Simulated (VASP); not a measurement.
# Ga2SiS (P2/m) in VASP: single point with PBE

Aim: the single point of Ga2SiS with PBE.

All numbers are computed with VASP 6.6.1; they aren't measurements. Logs are shortened: lines on timing, memory, paths and dates and some standing lists are left out, and cuts for length are marked.

## Step 1: The cell of the first run

Symmetry: P2/m, No. 10, monoclinic system. Conventional cell: a = 5.061 Å, b = 4.751 Å, c = 5.130 Å, α = 90.00°, β = 117.77°, γ = 90.00°. Within 3.1 Å of Ga (site symmetry 2/m) lie 2 Si at 2.38 Å and 2 Ga at 2.57 Å and 2 S at 2.63 Å. Ga (site symmetry 2/m) has 2 S at 2.53 Å and 2 Ga at 2.57 Å within 3.3 Å. Si (site symmetry 2/m) has 2 Ga at 2.38 Å within 3.1 Å. Within 3.3 Å of S (site symmetry 2/m) lie 4 Ga at 2.53 to 2.63 Å.

The cell was generated, and may not be a known phase.

## Step 2: Single point, PBE

The input, INCAR:

```
SYSTEM = Ga2SiS
PREC = Accurate
ENCUT = 500
EDIFF = 1E-6
ISMEAR = 0
SIGMA = 0.15
LREAL = .FALSE.
LASPH = .TRUE.
NELM = 120
ALGO = Normal
ISIF = 2
LWAVE = .FALSE.
LCHARG = .TRUE.
GGA = PE
LELF = .TRUE.
LVHAR = .TRUE.
NBANDS = 26
GGA_COMPAT = .FALSE.
```

The input, KPOINTS:

```
Automatic mesh
0
G
  4 3 3
  0 0 0
```

The input, POSCAR:

```
Ga2SiS
1.0
    5.0304827831      0.0000000000     -0.5516801211
    0.0000000000      4.7513061969      0.0000000000
   -1.8814184238      0.0000000000      4.7730393293
Ga Si S
2 1 1
Direct
    0.0000000000      0.0000000000      0.0000000000
    0.0000000000      0.0000000000      0.5000000000
    0.0000000000      0.5000000000      0.0000000000
    0.5000000000      0.0000000000      0.5000000000
```

Potentials or basis: VASP PAW PBE potentials, release 64 (Ga_d, Si, S).

Run with:

```
> cat potpaw_PBE.64/Ga_d/POTCAR potpaw_PBE.64/Si/POTCAR potpaw_PBE.64/S/POTCAR > POTCAR
> mpirun -np 1 vasp_std > vasp.out
```

OUTCAR:

```text
SYSTEM = Ga2SiS
   PREC = Accurate
   ENCUT = 500
   EDIFF = 1E-6
   ISMEAR = 0
   LREAL = .FALSE.
   LASPH = .TRUE.
   NELM = 120
   ISIF = 2
   GGA = PE

 ion  position               nearest neighbor table
   1  0.000  0.000  0.000-   3 2.38   3 2.38   2 2.57   2 2.57   4 2.63   4 2.63
   2  0.000  0.000  0.500-   4 2.53   4 2.53   1 2.57   1 2.57
   3  0.000  0.500  0.000-   1 2.38   1 2.38
   4  0.500  0.000  0.500-   2 2.53   2 2.53   1 2.63   1 2.63

  LATTYP: Found a simple monoclinic cell.
 ALAT       =     5.0606430409
 B/A-ratio  =     0.9388740045
 C/A-ratio  =     1.0137964482
 COS(beta)  =    -0.4659488699

  Lattice vectors:

 A1 = (   5.0304827831,   0.0000000000,  -0.5516801211)
 A2 = (   0.0000000000,   4.7513061969,   0.0000000000)
 A3 = (  -1.8814184238,   0.0000000000,   4.7730393293)

Analysis of symmetry for initial positions (statically):
=====================================================================
 Subroutine PRICEL returns:
 Original cell was already a primitive cell.

 Routine SETGRP: Setting up the symmetry group for a
 simple monoclinic supercell.

 Subroutine GETGRP returns: Found  4 space group operations
 (whereof  4 operations were pure point group operations)
 out of a pool of  4 trial point group operations.

The static configuration has the point symmetry C_2h.

Analysis of symmetry for dynamics (positions and initial velocities):
=====================================================================
 Subroutine PRICEL returns:
 Original cell was already a primitive cell.

 Routine SETGRP: Setting up the symmetry group for a
 simple monoclinic supercell.

 Subroutine GETGRP returns: Found  4 space group operations
 (whereof  4 operations were pure point group operations)
 out of a pool of  4 trial point group operations.

The dynamic configuration has the point symmetry C_2h.

 Subroutine INISYM returns: Found  4 space group operations
 (whereof  4 operations are pure point group operations),
 and found     1 'primitive' translations

----------------------------------------------------------------------------------------

                                     Primitive cell

  volume of cell :     109.1506

  direct lattice vectors                    reciprocal lattice vectors
     5.030482783  0.000000000 -0.551680121     0.207769602  0.000000000  0.081897829
     0.000000000  4.751306197  0.000000000     0.000000000  0.210468439  0.000000000
    -1.881418424  0.000000000  4.773039329     0.024014543  0.000000000  0.218976072

  length of vectors
     5.060643041  4.751306197  5.130461941     0.223328148  0.210468439  0.220288943

  position of ions in fractional coordinates (direct lattice)
     0.000000000  0.000000000  0.000000000
     0.000000000  0.000000000  0.500000000
     0.000000000  0.500000000  0.000000000
     0.500000000  0.000000000  0.500000000

  ion indices of the primitive-cell ions
   primitive index   ion index
                 1           1
                 2           2
                 3           3
                 4           4

----------------------------------------------------------------------------------------

 KPOINTS: Automatic mesh

Automatic generation of k-mesh.
 Grid dimensions read from file:
 generate k-points for:    4    3    3

 Generating k-lattice:

  Cartesian coordinates                     Fractional coordinates (reciprocal lattice)
     0.051942400  0.000000000  0.020474457     0.250000000  0.000000000  0.000000000
     0.000000000  0.070156146  0.000000000     0.000000000  0.333333333  0.000000000
     0.008004848  0.000000000  0.072992024    -0.000000000  0.000000000  0.333333333

  Length of vectors
     0.055832037  0.070156146  0.073429648

  Shift w.r.t. Gamma in fractional coordinates (k-lattice)
     0.000000000  0.000000000  0.000000000

 Subroutine IBZKPT returns following result:
 ===========================================

 Found     14 irreducible k-points:

 Following reciprocal coordinates:
            Coordinates               Weight
  0.000000  0.000000  0.000000      1.000000
  0.250000  0.000000  0.000000      2.000000
  0.500000  0.000000  0.000000      1.000000
  0.000000  0.333333  0.000000      2.000000
  0.250000  0.333333  0.000000      4.000000
  0.500000  0.333333  0.000000      2.000000
  0.000000  0.000000  0.333333      2.000000
  0.250000  0.000000  0.333333      2.000000
  0.500000  0.000000  0.333333      2.000000
 -0.250000  0.000000  0.333333      2.000000
  0.000000  0.333333  0.333333      4.000000
  0.250000  0.333333  0.333333      4.000000
  0.500000  0.333333  0.333333      4.000000
 -0.250000  0.333333  0.333333      4.000000
   k-points           NKPTS =     14   k-points in BZ     NKDIM =     14   number of bands    NBANDS=     26
   number of dos      NEDOS =    301   number of ions     NIONS =      4
   total plane-waves  NPLWV =  57600
   dimension x,y,z NGX =    40 NGY =   36 NGZ =   40
   dimension x,y,z NGXF=    80 NGYF=   72 NGZF=   80
   ions per type =               2   1   1
   NGX,Y,Z   is equivalent  to a cutoff of  13.14, 12.60, 12.96 a.u.
   NGXF,Y,Z  is equivalent  to a cutoff of  26.28, 25.19, 25.92 a.u.
 SYSTEM =  Ga2SiS
   PREC   = accura    normal or accurate (medium, high low for compatibility)
   ISTART =      0    job   : 0-new  1-cont  2-samecut
   ICHARG =      2    charge: 1-file 2-atom 10-const
   ISPIN  =      1    spin polarized calculation?
   LNONCOLLINEAR =      F non collinear calculations
   LSORBIT =      F    spin-orbit coupling
   LASPH  =      T    aspherical Exc in radial PAW
   ENCUT  =  500.0 eV  36.75 Ry    6.06 a.u.   9.23  8.66  9.35*2*pi/ulx,y,z
   NELM   =    120;   NELMIN=  2; NELMDL= -5     # of ELM steps
   EDIFF  = 0.1E-05   stopping-criterion for ELM
   LREAL  =      F    real-space projection
   EDIFFG = 0.1E-04   stopping-criterion for IOM
   NSW    =      0    number of steps for IOM
   IBRION =     -1    ionic relax: 0-MD 1-quasi-New 2-CG
   NFREE  =      0    steps in history (QN), initial steepest desc. (CG)
   ISIF   =      2    stress and relaxation
   ISYM   =      2    0-nonsym 1-usesym 2-fastsym
   POTIM  = 0.5000    time-step for ionic-motion
   TEBEG  =    0.0;   TEEND  =   0.0 temperature during run
   PSTRESS=    0.0 pullay stress
   NELECT =      36.0000    total number of electrons
   NUPDOWN=      -1.0000    fix difference up-down
   EMIN   =  10.00;   EMAX   =-10.00  energy-range for DOS
   EFERMI =   0.00;   METHOD = LEGACY
   ISMEAR =     0;   SIGMA  =   0.15  broadening in eV -4-tet -1-fermi 0-gaus
   EFERMI_NEDOS =   21; number of points for ismear=-14 and -15
   IALGO  =     38    algorithm
   IMIX   =      4    mixing-type and parameters
     AMIX     =   0.40;   BMIX     =  1.00
     AMIX_MAG =   1.60;   BMIX_MAG =  1.00
  volume/ion in A,a.u.               =      27.29       184.15
  Fermi-wavevector in a.u.,A,eV,Ry     =   1.131098  2.137466 17.407065  1.279383
  Thomas-Fermi vector in A             =   2.267796
   LORBIT       =      0    0 simple, 1 ext, 2 COOP (PROOUT), +10 PAW based schemes
   GGA     = PE    functional components
   LHFCALC =     F    Hartree Fock is set to
   AEXX    =    0.0000 exact exchange contribution
   IVDW    =     0    specifies the selected vdW correction
   LEPSILON=     F    determine dielectric tensor
   LRPA    =     F    only Hartree local field effects (RPA)
 non-spin polarized calculation
 Gauss-broadening in eV      SIGMA  =   0.15
  energy-cutoff  :      500.00
  volume of cell :      109.15
 maximum number of plane-waves:      2785
 NGX is ok and might be reduce to    40
   NGX = 19   NGY = 17   NGZ = 19

 number of electron      36.0000001 magnetization

 Free energy of the ion-electron system (eV)
  ---------------------------------------------------
  ext. energy  EPLUGINS =         0.00000000
  ---------------------------------------------------
  free energy    TOTEN  =       -13.29230229 eV

  energy without entropy =      -13.27885767  energy(sigma->0) =      -13.28557998

 E-fermi :   2.6294     XC(G=0):  -8.4420

 val. band max:        2.5494696832   @ k =   0.2500   0.0000   0.3333
 cond. band min:       2.6655788930   @ k =   0.5000   0.3333   0.3333
 fundamental gap:      0.1161092098
 Fermi energy:         2.6294477421

 k-point     1 :       0.0000    0.0000    0.0000
  band No.  band energies     occupation
      1     -12.7177      2.00000
      2     -12.6213      2.00000
      3     -12.4722      2.00000
      4     -12.4449      2.00000
      5     -12.3337      2.00000
      6     -12.3122      2.00000
[... 18 lines left out ...]
     25       8.4661      0.00000
     26       9.6561      0.00000

 k-point     2 :       0.2500    0.0000    0.0000
  band No.  band energies     occupation
      1     -12.7116      2.00000
      2     -12.5584      2.00000
      3     -12.4727      2.00000
      4     -12.4441      2.00000
      5     -12.3352      2.00000
      6     -12.3080      2.00000
[... 18 lines left out ...]
     25       8.7361      0.00000
     26       8.9607      0.00000

 k-point     3 :       0.5000    0.0000    0.0000
  band No.  band energies     occupation
      1     -12.7090      2.00000
      2     -12.4949      2.00000
      3     -12.4732      2.00000
      4     -12.4434      2.00000
      5     -12.3368      2.00000
      6     -12.2987      2.00000
[... 18 lines left out ...]
     25       8.6973      0.00000
     26       9.3156      0.00000

 k-point     4 :       0.0000    0.3333    0.0000
  band No.  band energies     occupation
      1     -12.7151      2.00000
      2     -12.6201      2.00000
      3     -12.4753      2.00000
      4     -12.4251      2.00000
      5     -12.3358      2.00000
      6     -12.3096      2.00000
[... 18 lines left out ...]
     25       9.4326      0.00000
     26       9.6363      0.00000
[... 206 lines left out ...]
      1     -12.5573      2.00000
      2     -12.4326      2.00000
      3     -12.4140      2.00000
      4     -12.4073      2.00000
      5     -12.3426      2.00000
      6     -12.3327      2.00000
[... 18 lines left out ...]
     25       9.2043      0.00000
     26       9.8679      0.00000

 k-point    13 :       0.5000    0.3333    0.3333
  band No.  band energies     occupation
      1     -12.5603      2.00000
      2     -12.4650      2.00000
      3     -12.4077      2.00000
      4     -12.4030      2.00000
      5     -12.3321      2.00000
      6     -12.3084      2.00000
[... 18 lines left out ...]
     25       9.3588      0.00000
     26      10.2684      0.00000

 k-point    14 :      -0.2500    0.3333    0.3333
  band No.  band energies     occupation
      1     -12.5716      2.00000
      2     -12.5153      2.00000
      3     -12.4088      2.00000
      4     -12.4057      2.00000
      5     -12.3309      2.00000
      6     -12.3118      2.00000
[... 18 lines left out ...]
     25       9.1416      0.00000
     26       9.3972      0.00000

------------------------ aborting loop because EDIFF is reached ----------------------------------------

  FORCE on cell =-STRESS in cart. coord.  units (eV):
  Direction    XX          YY          ZZ          XY          YZ          ZX
  --------------------------------------------------------------------------------------
  -------------------------------------------------------------------------------------
  Total        0.5101642      0.0318822      0.1697533      0.0000000      0.0000000      0.0631549
  in kB        7.4884948      0.4679863      2.4917396      0.0000000      0.0000000      0.9270251
  external PRESSURE =       3.4827402 kB  Pullay stress =       0.0000000 kB

 VOLUME and BASIS-vectors are now :
 -----------------------------------------------------------------------------
  energy-cutoff  :      500.00
  volume of cell :      109.15
      direct lattice vectors                 reciprocal lattice vectors
     5.030482783  0.000000000 -0.551680121     0.207769602  0.000000000  0.081897829
     0.000000000  4.751306197  0.000000000     0.000000000  0.210468439  0.000000000
    -1.881418424  0.000000000  4.773039329     0.024014543  0.000000000  0.218976072

 POSITION                                       TOTAL-FORCE (eV/Angst)
 -----------------------------------------------------------------------------------
      0.00000      0.00000      0.00000         0.000000      0.000000      0.000000
     -0.94071      0.00000      2.38652         0.000000      0.000000      0.000000
      0.00000      2.37565      0.00000         0.000000      0.000000      0.000000
      1.57453      0.00000      2.11068        -0.000000      0.000000      0.000000
 -----------------------------------------------------------------------------------
    total drift:                                0.000000     -0.000000     -0.000000

  FREE ENERGIE OF THE ION-ELECTRON SYSTEM (eV)
  ---------------------------------------------------
  free  energy   TOTEN  =       -13.2923022926 eV

  energy  without entropy=      -13.2788576709  energy(sigma->0) =      -13.28557998
```

It took 33 s on 1 thread of Intel Xeon 8481C, shared host; peak memory 0.23 GiB.

Results:

| Item | Value |
| --- | --- |
| Free energy | -13.2923 eV |
| Pressure | 0.3 GPa |
| Band gap on the k mesh | zero (bands 18 and 19 overlap by 1.09 eV) |

Caveat: the k points lie up to 0.44 Å⁻¹ apart, too coarse for converged energies and pressures of a metal.

The gap in the log of VASP goes by the Fermi energy; the results here count the filled bands.